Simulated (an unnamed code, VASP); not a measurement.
One calculation of TaN, two programs

File INCAR:

```
SYSTEM = TaN
PREC     = Accurate       ! precision mode
ENCUT    = 520            ! plane-wave cutoff, eV
EDIFF    = 1E-6           ! SCF threshold, eV
ISMEAR   = 0              ! smearing method
SIGMA    = 0.15           ! smearing width, eV
LREAL    = .False.        ! projectors in reciprocal space
LASPH    = .True.         ! aspherical terms in the spheres
NELM     = 100            ! most SCF steps
ALGO     = Normal         ! electronic algorithm
ISIF     = 2              ! what is computed and relaxed
LWAVE    = .False.        ! write WAVECAR
LCHARG   = .False.        ! write CHGCAR
GGA      = PS             ! functional
NBANDS   = 15             ! bands
```

KPOINTS

```
regular mesh
0
Gamma
  20 20 20
  0 0 0
```

Contents of POSCAR:

```
TaN
1.0
    0.0000000000      2.2442817761      2.2442817761
    2.2442817761      0.0000000000      2.2442817761
    2.2442817761      2.2442817761      0.0000000000
Ta N
1 1
Direct
    0.5000000000      0.5000000000      0.5000000000
    0.0000000000      0.0000000000      0.0000000000
```

Input for the unnamed code:

```yaml
crystal:
  lattice:
    - [0.0, 2.2442817761, 2.2442817761]
    - [2.2442817761, 0.0, 2.2442817761]
    - [2.2442817761, 2.2442817761, 0.0]
  atoms:
    - { symbol: Ta, position: [0.5, 0.5, 0.5] }
    - { symbol: "N", position: [0.0, 0.0, 0.0] }
basis:
  ecutwfc: 520.0
kpoints:
  mp_grid: { grid: [20, 20, 20] }
hamiltonian:
  xc: pbesol
  pseudopotentials: { kind: paw, paw: { folder: soft_1 } }
scf:
  occupations: { method: gaussian, width: 0.15 }
output:
  forces: true
  stress: true
  eigenvalues: true
```

Alike in both runs: task single point; functional PBEsol; k mesh 20 × 20 × 20; occupations gaussian, width 0.15 eV; no spin polarisation.

```csv
,VASP,unnamed code
version,VASP 6.6.1,unnamed code
potentials or method,"VASP PAW PBE potentials, release 64 (Ta_pv, N)","scalar-relativistic, plane waves, PAW"
plane-wave cutoff (eV),520,520
valence electrons in the cell,16,18
```

|  | VASP | unnamed code | unnamed code less VASP |
| --- | --- | --- | --- |
| gap on the k mesh at the Fermi level (eV) | none | none | - |
| pressure (GPa) | -22.4 | -23.3 | -0.90 |

VASP's potentials were made for PBE, not for PBEsol, and the unnamed code warns of the same on its side. A gap of «none» marks a metal or a gap that the smearing closes. VASP's potentials hold 16 valence electrons a cell and the unnamed code's 18, so a difference there can come from the potentials and not from the codes.

Spin-orbit coupling is off throughout.

Run times:

- unnamed code: 2.8 s of wall time on 1 thread of an AMD EPYC 9R45 (Zen 5), started by `dft run input.yaml --threads 1 --pin off --max-ram 2048MiB --backend cpu --events-out ev --progress --plain --runs-dir out`.

Each time is that of a single run on a shared host, so it is rough. A run may also have computed things that aren't shown. The unnamed code was a development build. These times show the scale of the cost.
